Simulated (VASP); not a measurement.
# InAs (F-43m) in VASP: single point with r2SCAN

Aim: the single point of InAs with r2SCAN.

Everything below comes from runs of VASP 6.6.1. Logs are shortened: lines on timing, memory, paths and dates and some standing lists are left out, and cuts for length are marked.

## (1) The cell of the first run

Symmetry: F-43m, No. 216, cubic system. The conventional cell has a = 6.058 Å, b = 6.058 Å, c = 6.058 Å, α = 90.00°, β = 90.00°, γ = 90.00°. Within 3.5 Å of In (site symmetry -43m) lie 4 As at 2.62 Å. Within 3.5 Å of As (site symmetry -43m) lie 4 In at 2.62 Å.

## (2) Single point, r2SCAN

POSCAR reads:

```
InAs
1.0
    0.0000000000      3.0290000000      3.0290000000
    3.0290000000      0.0000000000      3.0290000000
    3.0290000000      3.0290000000      0.0000000000
In As
1 1
Direct
    0.0000000000      0.0000000000      0.0000000000
    0.2500000000      0.2500000000      0.2500000000
```

INCAR.step1 reads:

```
SYSTEM = InAs
  ALGO = Normal
  EDIFF = 1E-5
  ENCUT = 550
  GGA = PE
  GGA_COMPAT = .False.
  ISMEAR = 0
  LASPH = .True.
  LCHARG = .False.
  LREAL = .False.
  LWAVE = .True.
  NBANDS = 16
  NELM = 120
  PREC = Accurate
  SIGMA = 0.1
```

INCAR.step2 reads:

```
SYSTEM = InAs
  ALGO = Normal
  EDIFF = 1E-6
  ENCUT = 550
  GGA_COMPAT = .False.
  ISIF = 2
  ISMEAR = 0
  ISTART = 1
  LASPH = .True.
  LCHARG = .False.
  LMIXTAU = .True.
  LREAL = .False.
  LWAVE = .False.
  METAGGA = R2SCAN
  NBANDS = 16
  NELM = 120
  PREC = Accurate
  SIGMA = 0.1
```

KPOINTS reads:

```
k-points
0
Gamma
  6 6 6
  0 0 0
```

Potentials or basis: VASP PAW PBE potentials, release 64 (In_d, As).

Launch:

```bash
cat potpaw_PBE.64/In_d/POTCAR potpaw_PBE.64/As/POTCAR > POTCAR
cp INCAR.step1 INCAR
mpirun -np 1 vasp_std > vasp.out
cp INCAR.step2 INCAR
mpirun -np 1 vasp_std > vasp.out
```

OUTCAR:

```text
SYSTEM = InAs
   EDIFF = 1E-6
   ENCUT = 550
   ISIF = 2
   ISMEAR = 0
   ISTART = 1
   LASPH = .True.
   LREAL = .False.
   METAGGA = R2SCAN
   NELM = 120
   PREC = Accurate

 ion  position               nearest neighbor table
   1  0.000  0.000  0.000-   2 2.62   2 2.62   2 2.62   2 2.62
   2  0.250  0.250  0.250-   1 2.62   1 2.62   1 2.62   1 2.62

  LATTYP: Found a face centered cubic cell.
 ALAT       =     6.0580000000

  Lattice vectors:

 A1 = (   0.0000000000,   3.0290000000,   3.0290000000)
 A2 = (   3.0290000000,   0.0000000000,   3.0290000000)
 A3 = (   3.0290000000,   3.0290000000,   0.0000000000)

Analysis of symmetry for initial positions (statically):
=====================================================================
 Subroutine PRICEL returns:
 Original cell was already a primitive cell.

 Routine SETGRP: Setting up the symmetry group for a
 face centered cubic supercell.

 Subroutine GETGRP returns: Found 24 space group operations
 (whereof 24 operations were pure point group operations)
 out of a pool of 48 trial point group operations.

The static configuration has the point symmetry T_d .

Analysis of symmetry for dynamics (positions and initial velocities):
=====================================================================
 Subroutine PRICEL returns:
 Original cell was already a primitive cell.

 Routine SETGRP: Setting up the symmetry group for a
 face centered cubic supercell.

 Subroutine GETGRP returns: Found 24 space group operations
 (whereof 24 operations were pure point group operations)
 out of a pool of 48 trial point group operations.

The dynamic configuration has the point symmetry T_d .

 Subroutine INISYM returns: Found 24 space group operations
 (whereof 24 operations are pure point group operations),
 and found     1 'primitive' translations

----------------------------------------------------------------------------------------

                                     Primitive cell

  volume of cell :      55.5812

  direct lattice vectors                    reciprocal lattice vectors
     0.000000000  3.029000000  3.029000000    -0.165070981  0.165070981  0.165070981
     3.029000000  0.000000000  3.029000000     0.165070981 -0.165070981  0.165070981
     3.029000000  3.029000000  0.000000000     0.165070981  0.165070981 -0.165070981

  length of vectors
     4.283652880  4.283652880  4.283652880     0.285911325  0.285911325  0.285911325

  position of ions in fractional coordinates (direct lattice)
     0.000000000  0.000000000  0.000000000
     0.250000000  0.250000000  0.250000000

  ion indices of the primitive-cell ions
   primitive index   ion index
                 1           1
                 2           2

----------------------------------------------------------------------------------------

 KPOINTS: k-points

Automatic generation of k-mesh.
 Grid dimensions read from file:
 generate k-points for:    6    6    6

 Generating k-lattice:

  Cartesian coordinates                     Fractional coordinates (reciprocal lattice)
    -0.027511830  0.027511830  0.027511830     0.166666667  0.000000000  0.000000000
     0.027511830 -0.027511830  0.027511830     0.000000000  0.166666667  0.000000000
     0.027511830  0.027511830 -0.027511830     0.000000000  0.000000000  0.166666667

  Length of vectors
     0.047651888  0.047651888  0.047651888

  Shift w.r.t. Gamma in fractional coordinates (k-lattice)
     0.000000000  0.000000000  0.000000000

 Subroutine IBZKPT returns following result:
 ===========================================

 Found     16 irreducible k-points:

 Following reciprocal coordinates:
            Coordinates               Weight
  0.000000  0.000000  0.000000      1.000000
  0.166667  0.000000  0.000000      8.000000
  0.333333  0.000000  0.000000      8.000000
  0.500000  0.000000  0.000000      4.000000
  0.166667  0.166667  0.000000      6.000000
  0.333333  0.166667  0.000000     24.000000
[... 8 lines left out ...]
 -0.333333  0.333333  0.166667     24.000000
 -0.333333  0.500000  0.166667     12.000000
   k-points           NKPTS =     16   k-points in BZ     NKDIM =     16   number of bands    NBANDS=     16
   number of dos      NEDOS =    301   number of ions     NIONS =      2
   total plane-waves  NPLWV =  46656
   dimension x,y,z NGX =    36 NGY =   36 NGZ =   36
   dimension x,y,z NGXF=    72 NGYF=   72 NGZF=   72
   ions per type =               1   1
   NGX,Y,Z   is equivalent  to a cutoff of  13.97, 13.97, 13.97 a.u.
   NGXF,Y,Z  is equivalent  to a cutoff of  27.94, 27.94, 27.94 a.u.
 SYSTEM =  InAs
   PREC   = accura    normal or accurate (medium, high low for compatibility)
   ISTART =      1    job   : 0-new  1-cont  2-samecut
   ICHARG =      0    charge: 1-file 2-atom 10-const
   ISPIN  =      1    spin polarized calculation?
   LNONCOLLINEAR =      F non collinear calculations
   LSORBIT =      F    spin-orbit coupling
   LASPH  =      T    aspherical Exc in radial PAW
   ENCUT  =  550.0 eV  40.42 Ry    6.36 a.u.   8.19  8.19  8.19*2*pi/ulx,y,z
   NELM   =    120;   NELMIN=  2; NELMDL=  0     # of ELM steps
   EDIFF  = 0.1E-05   stopping-criterion for ELM
   LREAL  =      F    real-space projection
   EDIFFG = 0.1E-04   stopping-criterion for IOM
   NSW    =      0    number of steps for IOM
   IBRION =     -1    ionic relax: 0-MD 1-quasi-New 2-CG
   NFREE  =      0    steps in history (QN), initial steepest desc. (CG)
   ISIF   =      2    stress and relaxation
   ISYM   =      2    0-nonsym 1-usesym 2-fastsym
   POTIM  = 0.5000    time-step for ionic-motion
   TEBEG  =    0.0;   TEEND  =   0.0 temperature during run
   PSTRESS=    0.0 pullay stress
   NELECT =      18.0000    total number of electrons
   NUPDOWN=      -1.0000    fix difference up-down
   EMIN   =  10.00;   EMAX   =-10.00  energy-range for DOS
   EFERMI =   0.00;   METHOD = LEGACY
   ISMEAR =     0;   SIGMA  =   0.10  broadening in eV -4-tet -1-fermi 0-gaus
   EFERMI_NEDOS =   21; number of points for ismear=-14 and -15
   IALGO  =     38    algorithm
   IMIX   =      4    mixing-type and parameters
     AMIX     =   0.40;   BMIX     =  1.00
     AMIX_MAG =   1.60;   BMIX_MAG =  1.00
  volume/ion in A,a.u.               =      27.79       187.54
  Fermi-wavevector in a.u.,A,eV,Ry     =   1.124233  2.124493 17.196406  1.263900
  Thomas-Fermi vector in A             =   2.260904
   LORBIT       =      0    0 simple, 1 ext, 2 COOP (PROOUT), +10 PAW based schemes
   METAGGA = R2SCAN    functional components
   LHFCALC =     F    Hartree Fock is set to
   AEXX    =    0.0000 exact exchange contribution
   IVDW    =     0    specifies the selected vdW correction
   LEPSILON=     F    determine dielectric tensor
   LRPA    =     F    only Hartree local field effects (RPA)
 non-spin polarized calculation
 Gauss-broadening in eV      SIGMA  =   0.10
  energy-cutoff  :      550.00
  volume of cell :       55.58
 maximum number of plane-waves:      1660
 NGX is ok and might be reduce to    36

 number of electron      18.0000004 magnetization

 Free energy of the ion-electron system (eV)
  ---------------------------------------------------
  ext. energy  EPLUGINS =         0.00000000
  ---------------------------------------------------
  free energy    TOTEN  =       -38.03883237 eV

  energy without entropy =      -38.03856446  energy(sigma->0) =      -38.03869842

 E-fermi :   4.3532     XC(G=0):  -9.6295

 val. band max:        4.2245872704   @ k =   0.0000   0.0000   0.0000
 cond. band min:       4.4423604864   @ k =   0.0000   0.0000   0.0000
 fundamental gap:      0.2177732159
 Fermi energy:         4.3531530324

 k-point     1 :       0.0000    0.0000    0.0000
  band No.  band energies     occupation
      1     -10.6233      2.00000
      2     -10.6233      2.00000
      3     -10.6233      2.00000
      4     -10.4781      2.00000
      5     -10.4781      2.00000
      6      -8.0389      2.00000
[... 8 lines left out ...]
     15      14.3818      0.00000
     16      14.3818      0.00000

 k-point     2 :       0.1667    0.0000    0.0000
  band No.  band energies     occupation
      1     -10.6599      2.00000
      2     -10.6129      2.00000
      3     -10.6129      2.00000
      4     -10.4780      2.00000
      5     -10.4780      2.00000
      6      -7.7437      2.00000
[... 8 lines left out ...]
     15      13.2981      0.00000
     16      13.3577      0.00000

 k-point     3 :       0.3333    0.0000    0.0000
  band No.  band energies     occupation
      1     -10.7256      2.00000
      2     -10.5953      2.00000
      3     -10.5953      2.00000
      4     -10.4744      2.00000
      5     -10.4744      2.00000
      6      -7.0128      2.00000
[... 8 lines left out ...]
     15      13.8159      0.00000
     16      13.8159      0.00000

 k-point     4 :       0.5000    0.0000    0.0000
  band No.  band energies     occupation
      1     -10.7557      2.00000
      2     -10.5885      2.00000
      3     -10.5885      2.00000
      4     -10.4704      2.00000
      5     -10.4704      2.00000
      6      -6.5106      2.00000
[... 8 lines left out ...]
     15      15.5911      0.00000
     16      15.5911      0.00000
[... 172 lines left out ...]
 k-point    14 :       0.5000    0.3333    0.1667
  band No.  band energies     occupation
      1     -10.7705      2.00000
      2     -10.5751      2.00000
      3     -10.5627      2.00000
      4     -10.4937      2.00000
      5     -10.4662      2.00000
      6      -6.4606      2.00000
[... 8 lines left out ...]
     15      15.4604      0.00000
     16      16.8588      0.00000

 k-point    15 :      -0.3333    0.3333    0.1667
  band No.  band energies     occupation
      1     -10.7842      2.00000
      2     -10.5738      2.00000
      3     -10.5536      2.00000
      4     -10.4898      2.00000
      5     -10.4700      2.00000
      6      -6.0757      2.00000
[... 8 lines left out ...]
     15      15.7151      0.00000
     16      16.6188      0.00000

 k-point    16 :      -0.3333    0.5000    0.1667
  band No.  band energies     occupation
      1     -10.8012      2.00000
      2     -10.5603      2.00000
      3     -10.5416      2.00000
      4     -10.5018      2.00000
      5     -10.4637      2.00000
      6      -5.9097      2.00000
[... 8 lines left out ...]
     15      16.4531      0.00000
     16      16.7629      0.00000

------------------------ aborting loop because EDIFF is reached ----------------------------------------

  FORCE on cell =-STRESS in cart. coord.  units (eV):
  Direction    XX          YY          ZZ          XY          YZ          ZX
  --------------------------------------------------------------------------------------
  -------------------------------------------------------------------------------------
  Total        0.5302433      0.5302433      0.5302433      0.0000000      0.0000000      0.0000000
  in kB       15.2847379     15.2847379     15.2847379      0.0000000      0.0000000      0.0000000
  external PRESSURE =      15.2847379 kB  Pullay stress =       0.0000000 kB

 VOLUME and BASIS-vectors are now :
 -----------------------------------------------------------------------------
  energy-cutoff  :      550.00
  volume of cell :       55.58
      direct lattice vectors                 reciprocal lattice vectors
     0.000000000  3.029000000  3.029000000    -0.165070981  0.165070981  0.165070981
     3.029000000  0.000000000  3.029000000     0.165070981 -0.165070981  0.165070981
     3.029000000  3.029000000  0.000000000     0.165070981  0.165070981 -0.165070981

 POSITION                                       TOTAL-FORCE (eV/Angst)
 -----------------------------------------------------------------------------------
      0.00000      0.00000      0.00000         0.000000      0.000000      0.000000
      1.51450      1.51450      1.51450        -0.000000     -0.000000     -0.000000
 -----------------------------------------------------------------------------------
    total drift:                                0.000000      0.000000      0.000000

  FREE ENERGIE OF THE ION-ELECTRON SYSTEM (eV)
  ---------------------------------------------------
  free  energy   TOTEN  =       -38.0388323700 eV

  energy  without entropy=      -38.0385644628  energy(sigma->0) =      -38.03869842
```

Run time: 2.2 min. Hardware: 1 thread of Intel Xeon 8481C, shared host; peak memory 0.22 GiB.

What came out:

- Free energy: -38.0388 eV
- Pressure: 1.5 GPa
- Band gap on the k mesh: 0.22 eV

Levels at points of the mesh, in eV from the valence-band top:
```tsv
k point	band 7	band 8	band 9	band 10	band 11	band 12
(0.00, 0.00, 0.00)	0.00	0.00	0.00	0.22	4.27	4.27
(0.50, 0.00, 0.00)	-5.85	-1.01	-1.01	1.31	5.04	5.04
(0.50, 0.50, 0.00)	-5.92	-2.38	-2.38	1.83	2.35	9.80
```

Caveat: semilocal functionals underestimate gaps, and a narrow one can read as zero; the PAW data sets were made with another functional, which shifts forces and pressure a little; spin-orbit coupling is left out, which moves the levels of the heavy elements.
